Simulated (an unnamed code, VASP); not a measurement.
## PbF2 in VASP and in the unnamed code

```
Pb F
1.0
     0.00000    3.00326    3.00326
     2.96985    0.03341    2.96985
     2.96985    2.96985    0.03341
Pb F
1 2
Direct
  0.00000 0.00000 0.00000
  0.25000 0.25000 0.25000
  0.75000 0.75000 0.75000
```

Change from the starting cell: strain +0.0225 x Voigt [0, 0, 0, 1, 0, 0], atoms carried along.

Alike in both runs: task single point; functional r2SCAN; k mesh 8 × 8 × 8; occupations gaussian, width 0.05 eV; no spin polarisation.

```csv
,VASP,unnamed code
version,VASP 6.6.1,unnamed code
potentials or method,"VASP PAW PBE potentials, release 64 (Pb_d, F)","scalar-relativistic, plane waves, PAW"
plane-wave cutoff (eV),520,500
valence electrons in the cell,28,28
```

The unnamed code gave:

| Item | Value |
| --- | --- |
| gap on the k mesh at the Fermi level (eV) | 4.93 |
| least direct gap on the mesh (eV) | 5.07 |
| pressure (GPa) | -0.7 |
| traceless stress, the component that is largest in VASP (GPa) | -0.72 |
| rms of the force components (eV/Å) | 0.027 |

Q: Which values does VASP return?

A: gap on the k mesh at the Fermi level (eV): 4.93; least direct gap on the mesh (eV): 5.07; pressure (GPa): -0.7; traceless stress, the component that is largest in VASP (GPa): -0.75; rms of the force components (eV/Å): 0.028.

VASP's potentials were made for PBE, not for r2SCAN. Atom by atom the forces differ by 0.001 eV/Å (rms over components).

Neither program's run includes spin-orbit coupling.

Time and hardware:

- unnamed code: 6.6 s of wall time on 1 thread of a virtual AMD Turin (Zen 5), started by `dft run input.yaml --threads 1 --pin off --max-ram 2560MiB --backend cpu --events-out ev --progress --plain --runs-dir out`.

Each run was timed once on a host shared with other jobs, which can slow it. A run may also have computed things that aren't shown. The unnamed code was a development build.
